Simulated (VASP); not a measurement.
Write the native input for VASP 6.6.1 that does the following.

```yaml
Task: single point
Functional: PBEsol
Potentials_or_basis: VASP PAW PBE potentials, release 64 (Pd, Se, Te)
Cutoff: 520 eV
k_mesh: 6 × 6 × 1
Occupations: gaussian, width 0.01 eV
Spin: no spin polarisation
Dipole_correction: yes
Further_INCAR_settings: ALGO = Normal; EDIFF = 1e-07; NBANDS = 18
```

The structure of TePdSe lies in POSCAR:

```
TePdSe
1.0
    3.8429870196      0.0000000000      0.0000000000
   -1.9214935098      3.3281243854      0.0000000000
    0.0000000000      0.0000000000     30.3684122128
Pd Se Te
1 1 1
Direct
    0.0000000000      0.0000000000      0.2978295464
    0.3333333333      0.6666666667      0.3402734781
    0.6666666667      0.3333333333      0.2509786902
```

One way to write it, as run:

INCAR

```
PREC = Accurate
ENCUT = 520
EDIFF = 1E-7
ISMEAR = 0
SIGMA = 0.01
LREAL = False
LASPH = True
NELM = 80
ALGO = Normal
ISIF = 2
LWAVE = False
LCHARG = True
LDIPOL = True
IDIPOL = 3
DIPOL = 0.5 0.5 0.296
GGA = PS
LELF = True
LVHAR = True
LVACPOTAV = True
NBANDS = 18
```

KPOINTS

```
Automatic mesh
0
Gamma
  6 6 1
```

Potentials or basis: VASP PAW PBE potentials, release 64 (Pd, Se, Te).

Launch:

```console
$ cat potpaw_PBE.64/Pd/POTCAR potpaw_PBE.64/Se/POTCAR potpaw_PBE.64/Te/POTCAR > POTCAR
$ mpirun -np 1 vasp_std > vasp.out
```

Results of the run:

```yaml
Largest_force: 0.365 eV/Å
Band_gap_on_the_k_mesh: 0.43 eV, indirect (least direct gap 1.00 eV)
```

Caveat: the PAW data sets were made with another functional, which shifts forces and pressure a little; spin-orbit coupling is left out, which moves the levels of the heavy elements.

Wall time 2.5 min on 1 thread of AMD EPYC 7R43 64-Core Processor (Zen 3), on a shared host, peak memory 0.49 GiB.
